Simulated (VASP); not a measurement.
# BeAl15HN16 (a cell with a defect) in VASP: notebook, part 2 of 2

VASP 6.6.1. Earlier steps stand in the parts before.

### 3 Single point, PBE, collinear spin

INCAR

```
SYSTEM = BeAl15HN16
  PREC = Accurate
  ENCUT = 520
  EDIFF = 1E-6
  ISMEAR = 0
  SIGMA = 0.01
  LREAL = Auto
  LASPH = .TRUE.
  NELM = 150
  ALGO = Normal
  ISIF = 2
  LWAVE = .FALSE.
  LCHARG = .FALSE.
  ISPIN = 2
  MAGMOM = 0 0 0 0 0 0 0 0 0 0 0 0 0 0 0 0 0.01 0.04 0.06 0.06 0.07 0.06 0.04 0.03 0.08 0.05 0.05 0.05 0.04 0.04 0.06 0.06 0
  LORBIT = 11
  NUPDOWN = 1.0
  GGA = PE
  NBANDS = 90
  NELECT = 127.0
```

KPOINTS

```
Automatic mesh
0
Gamma
  1 1 1
  0.25 0.25 0.25
```

POSCAR

```
BeAl15HN16
1.0
    6.2595139102      0.0000000601      0.0000000000
   -3.1297570100      5.4208980298      0.0000000000
    0.0000000000      0.0000000000     10.0348065900
Al Be N H
15 1 16 1
Direct
    0.3316630610      0.1676220635      0.2410754734
    0.3296475346      0.1692800380      0.7462554616
    0.1645940064      0.3351450054      0.9979850399
    0.3298702165      0.6596852357      0.2530271585
    0.1533877359      0.8170279863      0.5052028588
    0.3322854516      0.6654149076      0.7479767968
    0.1660155755      0.8329643148      0.9978893364
    0.8381758596      0.1683908925      0.2526689963
    0.6804205598      0.3448514354      0.5046119993
    0.8344642008      0.1676574988      0.7478648517
    0.6660583233      0.3333086818      0.9980897623
    0.8332954349      0.6654654308      0.2484711764
    0.6650321002      0.8315175323      0.5008775500
    0.8316461700      0.6686607389      0.7525509268
    0.6641592787      0.8351172182      1.0010742596
    0.1373115117      0.3572837957      0.5137446731
    0.3574208212      0.1414081469      0.4306116936
    0.1674945818      0.3317620482      0.1885630478
    0.3305636119      0.1696024666      0.9393487717
    0.1665846837      0.3344456477      0.6833171049
    0.3218703231      0.6508454911      0.4455689223
    0.1683423642      0.8295171902      0.1893526023
    0.3318185055      0.6689229954      0.9390100540
    0.1652147269      0.8323587773      0.6925359033
    0.8481251014      0.1771046601      0.4456468292
    0.6702733073      0.3314885454      0.1890121080
    0.8316057602      0.1688085866      0.9390331288
    0.6679549997      0.3353154107      0.6924977889
    0.8307727813      0.6681547152      0.4392624904
    0.6666430127      0.8325806954      0.1932282294
    0.8302715898      0.6697217560      0.9424498218
    0.6680067567      0.8335909813      0.6911336623
    0.4490115682      0.0469452142      0.4004043068
```

Potentials or basis: VASP PAW PBE potentials, release 64 (Al, Be, N, H).

Run with:

```console
> cat potpaw_PBE.64/Al/POTCAR potpaw_PBE.64/Be/POTCAR potpaw_PBE.64/N/POTCAR potpaw_PBE.64/H/POTCAR > POTCAR
> mpirun -np 1 vasp_std > vasp.out
```

OUTCAR:

```text
SYSTEM = BeAl15HN16
   PREC = Accurate
   ENCUT = 520
   EDIFF = 1E-6
   ISMEAR = 0
   LREAL = Auto
   LASPH = .TRUE.
   NELM = 150
   ISIF = 2
   ISPIN = 2
   LORBIT = 11
   NUPDOWN = 1.0
   GGA = PE
   NELECT = 127.0

 ion  position               nearest neighbor table
   1  0.332  0.168  0.241-  18 1.86  22 1.91  26 1.91  17 1.92  33 2.05  11 3.04   3 3.04   7 3.04
                             4 3.09   8 3.09  12 3.13  12 3.13   8 3.17   4 3.18   9 3.25   5 3.26
   2  0.330  0.169  0.746-  20 1.89  24 1.90  28 1.91  19 1.94   9 3.08   5 3.08  10 3.09   6 3.10
                             3 3.10   7 3.11  11 3.12  14 3.13  14 3.13   6 3.16  10 3.17
   3  0.165  0.335  0.998-  19 1.89  27 1.90  23 1.90  18 1.91   1 3.04   6 3.08  10 3.08   2 3.10
                             4 3.11   8 3.11   7 3.11  11 3.11  15 3.13  15 3.13  11 3.14   7 3.15
   4  0.330  0.660  0.253-  18 1.89  22 1.91  30 1.92  21 1.93   8 3.08  13 3.08   1 3.09   3 3.11
                            15 3.11   5 3.11  12 3.13  12 3.13   7 3.15   1 3.18   8 3.18
   5  0.153  0.817  0.505-  29 1.87  24 1.88  21 1.91  17 1.93  33 1.98  16 2.83   9 2.96   6 3.03
                            14 3.03   2 3.08  13 3.10  12 3.11   4 3.11  13 3.16   1 3.26   9 3.30
   6  0.332  0.665  0.748-  24 1.89  32 1.91  20 1.91  23 1.92   5 3.03  13 3.07   3 3.08   7 3.09
                             2 3.10  15 3.11  10 3.12  14 3.12  10 3.14  14 3.14   2 3.16
   7  0.166  0.833  0.998-  23 1.88  31 1.90  19 1.92  22 1.92   1 3.04  14 3.06   6 3.09  12 3.09
                            15 3.11   3 3.11   2 3.11  11 3.13  11 3.13   4 3.15   3 3.15  15 3.15
   8  0.838  0.168  0.253-  18 1.90  26 1.90  30 1.92  25 1.94   4 3.08  13 3.09   1 3.09  15 3.10
[... 1243 lines left out ...]

 POSITION                                       TOTAL-FORCE (eV/Angst)
 -----------------------------------------------------------------------------------
      1.55143      0.90866      2.41915         0.140336     -0.076524     -0.026345
      1.53363      0.91765      7.48853         0.187955     -0.017211      0.072577
     -0.01864      1.81679     10.01459        -0.061722      0.056928      0.006480
      0.00017      3.57609      2.53908         0.108140     -0.009783     -0.044572
     -1.59697      4.42903      5.06961        -0.114485      0.195557     -0.032410
     -0.00264      3.60715      7.50580         0.120100     -0.034851     -0.022761
[... 25 lines left out ...]
      1.57246      4.51881      6.93539        -0.261324      0.048962      0.000184
      2.66367      0.25449      4.01798         0.140468     -0.070482     -0.055463
 -----------------------------------------------------------------------------------
    total drift:                               -0.000672      0.002794      0.016090

  FREE ENERGIE OF THE ION-ELECTRON SYSTEM (eV)
  ---------------------------------------------------
  free  energy   TOTEN  =      -247.8071754845 eV

  energy  without entropy=     -247.8071754845  energy(sigma->0) =     -247.80717548

 total charge

# of ion       s       p       d       tot
------------------------------------------
    1        0.374   0.429   0.000   0.803
    2        0.369   0.417   0.000   0.786
    3        0.372   0.427   0.000   0.798
    4        0.370   0.417   0.000   0.787
    5        0.374   0.433   0.000   0.807
    6        0.371   0.422   0.000   0.793
[... 25 lines left out ...]
   32        1.233   2.597   0.000   3.830
   33        0.615   0.093   0.000   0.708
--------------------------------------------------
tot         26.321  48.548   0.000  74.869

 magnetization (x)

# of ion       s       p       d       tot
------------------------------------------
    1       -0.001  -0.000   0.000  -0.001
    2       -0.001   0.001   0.000   0.001
    3       -0.001   0.001   0.000   0.000
    4       -0.001   0.003   0.000   0.002
    5       -0.001   0.001   0.000   0.000
    6       -0.001   0.001   0.000   0.000
[... 25 lines left out ...]
   32        0.001   0.055   0.000   0.056
   33       -0.000   0.000   0.000   0.000
--------------------------------------------------
tot          0.001   0.720   0.000   0.722
```

OSZICAR:

```text
N       E                     dE             d eps       ncg     rms          rms(c)
DAV:   1     0.506657605695E+03    0.50666E+03   -0.58511E+04  2160   0.127E+03
DAV:   2    -0.228051900094E+03   -0.73471E+03   -0.70547E+03  2730   0.262E+02
DAV:   3    -0.279714747849E+03   -0.51663E+02   -0.51187E+02  2688   0.744E+01
DAV:   4    -0.280573971929E+03   -0.85922E+00   -0.85630E+00  2672   0.111E+01
DAV:   5    -0.280594068849E+03   -0.20097E-01   -0.20075E-01  2664   0.157E+00    0.323E+01
DAV:   6    -0.247799789747E+03    0.32794E+02   -0.12817E+02  2592   0.313E+01    0.116E+01
DAV:   7    -0.247895446899E+03   -0.95657E-01   -0.46122E+00  2496   0.653E+00    0.788E+00
DAV:   8    -0.247817163074E+03    0.78284E-01   -0.62477E-01  2648   0.303E+00    0.172E+00
DAV:   9    -0.247798064071E+03    0.19099E-01   -0.18866E-01  2736   0.174E+00    0.789E-01
DAV:  10    -0.247804539461E+03   -0.64754E-02   -0.44112E-02  2592   0.778E-01    0.446E-01
DAV:  11    -0.247806021392E+03   -0.14819E-02   -0.12011E-02  2696   0.386E-01    0.307E-01
DAV:  12    -0.247806769117E+03   -0.74773E-03   -0.21735E-03  2504   0.200E-01    0.172E-01
DAV:  13    -0.247807158650E+03   -0.38953E-03   -0.14745E-03  2480   0.125E-01    0.458E-02
DAV:  14    -0.247807169345E+03   -0.10695E-04   -0.19634E-04  2704   0.511E-02    0.202E-02
DAV:  15    -0.247807172516E+03   -0.31708E-05   -0.36840E-05  2656   0.226E-02    0.110E-02
DAV:  16    -0.247807174585E+03   -0.20688E-05   -0.85804E-06  2664   0.103E-02    0.636E-03
DAV:  17    -0.247807175484E+03   -0.89992E-06   -0.22955E-06  1760   0.618E-03
   1 F= -.24780718E+03 E0= -.24780718E+03  d E =-.114997E-13  mag=     1.0000
```

stdout:

```text
POSCAR found type information on POSCAR AlBeN H
 POSCAR found :  4 types and      33 ions
 scaLAPACK will be used
 LDA part: xc-table for (Slater+PW92), standard interpolation
 POSCAR, INCAR and KPOINTS ok, starting setup
 FFT: planning ... GRIDC
 FFT: planning ... GRID_SOFT
 FFT: planning ... GRID
 WAVECAR not read
 entering main loop
 the old and the new charge density differ
 old charge density:   128.00000 new  127.00000
    0.323E+01
```

Wall time 8.8 min (1 thread of Intel Xeon Platinum 8488C (Sapphire Rapids), shared host); peak memory 0.71 GiB.

What came out:

- Free energy: -247.8072 eV
- Largest force: 0.347 eV/Å
- Net moment: 1.00 μB per cell
- Site moments: Al -0.00, +0.00 (each value once); Be +0.01; N +0.02, +0.04, +0.06, +0.07, +0.05, +0.03 (each value once); H +0.00 μB
- Valence electrons inside the program's atomic spheres: Al 0.80, 0.79, 0.81, 0.78 (each value once); Be 1.07; N 3.87, 3.84, 3.81, 3.78, 3.82, 3.83, 3.85 (each value once); H 0.71

Forces on the atoms (eV/Å):
```
Al   0.140 -0.077 -0.026
Al   0.188 -0.017  0.073
Al  -0.062  0.057  0.006
Al   0.108 -0.010 -0.045
Al  -0.114  0.196 -0.032
Al   0.120 -0.035 -0.023
Al  -0.153  0.146  0.053
Al   0.142 -0.031  0.001
Al  -0.146  0.037  0.050
Al   0.099  0.008 -0.010
Al  -0.138  0.116 -0.019
Al   0.149 -0.028 -0.009
Al  -0.038  0.128 -0.061
Al   0.147 -0.101  0.053
Al  -0.062  0.096  0.006
Be  -0.021  0.148 -0.184
N    0.011 -0.060  0.205
N   -0.235  0.092 -0.014
N    0.166 -0.144 -0.055
N   -0.241  0.067  0.055
N    0.278 -0.045  0.041
N   -0.175  0.059 -0.007
N    0.186 -0.156  0.001
N   -0.166  0.071 -0.031
N    0.100 -0.333  0.001
N   -0.191  0.059  0.050
N    0.182 -0.162  0.010
N   -0.187  0.054 -0.055
N    0.092 -0.081  0.053
N   -0.221  0.085  0.023
N    0.163 -0.121 -0.054
N   -0.261  0.049  0.000
H    0.140 -0.070 -0.055
```

Caveat: the k points lie up to 0.58 Å⁻¹ apart; the cell carries a net charge on a neutralising background, which shifts energy and pressure; the cell is charged against a uniform background, so pressure and absolute levels hang on convention; the total moment is fixed, so each spin has its own Fermi level and the state may be an excited one.

### 4 Single point, PBE

INCAR

```
SYSTEM = BeAl15HN16
ALGO = Normal
EDIFF = 1E-7
ENCUT = 520
GGA = PE
ISIF = 2
ISMEAR = -1
LASPH = .True.
LCHARG = .True.
LELF = .True.
LREAL = Auto
LVHAR = .True.
LWAVE = .False.
NBANDS = 86
NELM = 60
PREC = Accurate
SIGMA = 0.01
```

KPOINTS

```
Automatic mesh
0
Gamma
  2 2 2
  0.5 0.5 0.5
```

POSCAR

```
BeAl15HN16
1.0
    6.2595139128      0.0000000578      0.0000000000
   -3.1297570064      5.4208980350      0.0000000000
    0.0000000000      0.0000000000     10.0348065929
Al Be N H
15 1 16 1
Direct
    0.3326785622      0.1701131864      0.2414943488
    0.3306356335      0.1719387490      0.7478344903
    0.1659364606      0.3368865955      0.9990707048
    0.3302792578      0.6630722985      0.2547084510
    0.1561920903      0.8194604990      0.5056487513
    0.3333905027      0.6670032100      0.7489221051
    0.1667661497      0.8352672883      0.9992473918
    0.8398096992      0.1725373131      0.2546709347
    0.6832133121      0.3465948948      0.5056602369
    0.8354074958      0.1691710492      0.7489721505
    0.6674755358      0.3359963223      0.9992709199
    0.8340243096      0.6686283655      0.2496407561
    0.6672026854      0.8354666635      0.5021646161
    0.8320363107      0.6706817453      0.7535746108
    0.6654027766      0.8372854681      1.0023315495
    0.1390104137      0.3634415953      0.5163672852
    0.3600211513      0.1427104712      0.4305572573
    0.1683875129      0.3346946670      0.1887307846
    0.3315597528      0.1711796673      0.9393774448
    0.1665398869      0.3355470692      0.6835714639
    0.3237997041      0.6534170102      0.4452649503
    0.1681293590      0.8320814400      0.1890681104
    0.3323983500      0.6703960814      0.9392541279
    0.1659006004      0.8342936192      0.6925346278
    0.8490499074      0.1788333261      0.4452501046
    0.6706045104      0.3344261515      0.1890879699
    0.8323183822      0.1702860558      0.9393365457
    0.6682842487      0.3369012616      0.6925336589
    0.8326073979      0.6701417803      0.4397983459
    0.6669861149      0.8357240054      0.1936629882
    0.8311687950      0.6715630264      0.9422386762
    0.6680083446      0.8345607833      0.6912442623
    0.4524924895      0.0503260451      0.3992495584
```

Run with:

```console
> cat potpaw_PBE.64/Al/POTCAR potpaw_PBE.64/Be/POTCAR potpaw_PBE.64/N/POTCAR potpaw_PBE.64/H/POTCAR > POTCAR
> mpirun -np 1 vasp_std > vasp.out
```

It took 8.5 min on 1 thread of Intel Xeon Platinum 8488C (Sapphire Rapids), shared host; peak memory 0.56 GiB.

The run converged. Its results:

* Free energy: -239.5368 eV
* Pressure: -0.2 GPa
* Largest force: 0.394 eV/Å
* Band gap on the k mesh: 5.08 eV

Forces in eV/Å, atoms in the order of the input:
```
Al   0.119 -0.072 -0.111
Al   0.112 -0.066 -0.075
Al  -0.110  0.059 -0.080
Al   0.109 -0.061 -0.106
Al  -0.054  0.102 -0.098
Al   0.111 -0.077 -0.092
Al  -0.112  0.065 -0.084
Al   0.107 -0.066 -0.103
Al  -0.118 -0.006 -0.101
Al   0.116 -0.061 -0.091
Al  -0.111  0.060 -0.085
Al   0.105 -0.061 -0.122
Al  -0.078  0.047 -0.098
Al   0.122 -0.067 -0.086
Al  -0.112  0.063 -0.095
Be  -0.154  0.088 -0.201
N    0.334 -0.196  0.073
N   -0.161  0.077  0.053
N    0.181 -0.104  0.071
N   -0.156  0.113  0.118
N    0.195  0.051  0.162
N   -0.167  0.101  0.097
N    0.172 -0.102  0.093
N   -0.183  0.098  0.100
N    0.063 -0.193  0.158
N   -0.171  0.109  0.093
N    0.171 -0.095  0.086
N   -0.170  0.098  0.102
N    0.003 -0.002  0.162
N   -0.155  0.093  0.113
N    0.166 -0.096  0.081
N   -0.184  0.106  0.090
H    0.011 -0.006 -0.024
```

Stress tensor (GPa, compression positive):
```
 0.01 -0.91 -0.33
-0.91 -1.05  0.19
-0.33  0.19  0.45
```

Levels at points of the mesh, in eV from the valence-band top:
| k point | band 62 | band 63 | band 64 | band 65 | band 66 | band 67 |
| --- | --- | --- | --- | --- | --- | --- |
| (0.25, 0.25, 0.25) | -0.44 | -0.41 | -0.18 | 5.25 | 5.94 | 6.12 |

Caveat: the k points lie up to 0.58 Å⁻¹ apart.
